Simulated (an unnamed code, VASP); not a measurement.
# One calculation of TiAl3, two programs

INCAR

```
SYSTEM = TiAl3
PREC = Accurate
ENCUT = 520
EDIFF = 1E-6
ISMEAR = 0
SIGMA = 0.15
LREAL = .False.
LASPH = .True.
NELM = 60
ALGO = Fast
ISIF = 2
LWAVE = .False.
LCHARG = .False.
NBANDS = 18
```

Contents of KPOINTS:

```
Automatic mesh
0
Gamma
  16 16 16
  0 0 0
```

POSCAR

```
TiAl3
1.0
   -1.9405230166      1.9405230166      4.0209577428
    1.9405230166     -1.9405230166      4.0209577428
    1.9405230166      1.9405230166     -4.0209577428
Ti Al
1 3
Direct
    0.0000000000      0.0000000000      0.0000000000
    0.5000000000      0.5000000000      0.0000000000
    0.7500000000      0.2500000000      0.5000000000
    0.2500000000      0.7500000000      0.5000000000
```

Input for the unnamed code:

```yaml
crystal:
  lattice:
    - [-1.9405230166, 1.9405230166, 4.0209577428]
    - [1.9405230166, -1.9405230166, 4.0209577428]
    - [1.9405230166, 1.9405230166, -4.0209577428]
  atoms:
    - { symbol: Ti, position: [0.0, 0.0, 0.0] }
    - { symbol: Al, position: [0.5, 0.5, 0.0] }
    - { symbol: Al, position: [0.75, 0.25, 0.5] }
    - { symbol: Al, position: [0.25, 0.75, 0.5] }
basis:
  ecutwfc: 520.0
kpoints:
  mp_grid: { grid: [16, 16, 16] }
hamiltonian:
  xc: lda
  pseudopotentials: { kind: paw, paw: { folder: soft_1 } }
scf:
  occupations: { method: gaussian, width: 0.15 }
output:
  forces: true
  stress: true
  eigenvalues: true
```

Alike in both runs: task single point; functional LDA; k mesh 16 × 16 × 16; occupations gaussian, width 0.15 eV; no spin polarisation.

```csv
,VASP,unnamed code
version,VASP 6.6.1,unnamed code
potentials or method,"VASP PAW LDA potentials, release 64 (Ti_sv, Al)","scalar-relativistic, plane waves, PAW"
plane-wave cutoff (eV),520,520
valence electrons in the cell,21,21
```

VASP gave:

| Item | Value |
| --- | --- |
| gap on the k mesh at the Fermi level (eV) | none |
| pressure (GPa) | 0.4 |
| traceless stress, the component that is largest in VASP (GPa) | 9.28 |

Problem. Estimate the unnamed code's values.

Solution. gap on the k mesh at the Fermi level (eV): none; pressure (GPa): 0.2; traceless stress, the component that is largest in VASP (GPa): 9.28.

The unnamed code warns that its potentials were made for another functional, while VASP's fit it. LDA's correlation is that of Perdew and Zunger in VASP and of Perdew and Wang (1992) in the unnamed code. A gap of «none» marks a metal or a gap that the smearing closes.

How long it took:

- unnamed code: 22 s of wall time on 2 threads of an Arm Neoverse N1, started by `dft run input.yaml --threads 2 --pin off --max-ram 4096MiB --backend cpu --events-out ev --progress --plain --runs-dir out`.

Each run was timed once on a shared host, so it is rough. A time includes anything else that the run computed. The unnamed code was a development build. These times show the scale of the cost.
